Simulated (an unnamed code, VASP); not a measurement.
## W2N: VASP beside the unnamed code

```xyz
9
Lattice="2.7979 0.0000 0.0000 -1.3989 2.4230 0.0000 0.0000 0.0000 17.4687" Properties=species:S:1:pos:R:3 pbc="T T T"
W     0.0000    0.0000    1.3270
W     0.0000    0.0000   16.1417
W     0.0000    1.6154    4.5959
W     1.3989    0.8077   12.8728
W     0.0000    1.6154    7.2807
W     1.3989    0.8077   10.1880
N     0.0000    0.0000    8.7343
N     0.0000    1.6154    2.6374
N     1.3989    0.8077   14.8313
```

Alike in both runs: functional PBEsol; k mesh 9 × 9 × 1; occupations gaussian, width 0.1 eV; no spin polarisation.

The unnamed code relaxed the structure, and its values are those at the end. VASP's run is a single point on that final structure, the one shown.

|  | VASP | unnamed code |
| --- | --- | --- |
| version | VASP 6.6.1 | unnamed code |
| potentials or method | VASP PAW PBE potentials, release 64 (W_sv, N) | scalar-relativistic, plane waves, PAW |
| plane-wave cutoff (eV) | 600 | 420 |
| valence electrons in the cell | 99 | 99 |

|  | VASP | unnamed code | unnamed code less VASP |
| --- | --- | --- | --- |
| gap on the k mesh at the Fermi level (eV) | none | none | - |
| pressure (GPa) | 1.1 | 0.1 | -1.05 |
| rms of the force components (eV/Å) | 0.040 | 0.005 | -0.0352 |

VASP's potentials were made for PBE, not for PBEsol, and the unnamed code warns of the same on its side. A gap of «none» marks a metal or a gap that the smearing closes.

Neither program's run includes spin-orbit coupling.

Run times:

- unnamed code: 3 s of wall time on 8 threads of an Intel Xeon 6975P-C (Granite Rapids), started by `dft run input.yaml --threads 8 --pin off --max-ram 24576MiB --backend cpu --events-out ev --progress --plain --runs-dir out`.

Each run was timed once on a shared host, so it is rough. The unnamed code's time covers its whole relaxation, of 5 steps. The unnamed code was a development build. These times show the scale of the cost.
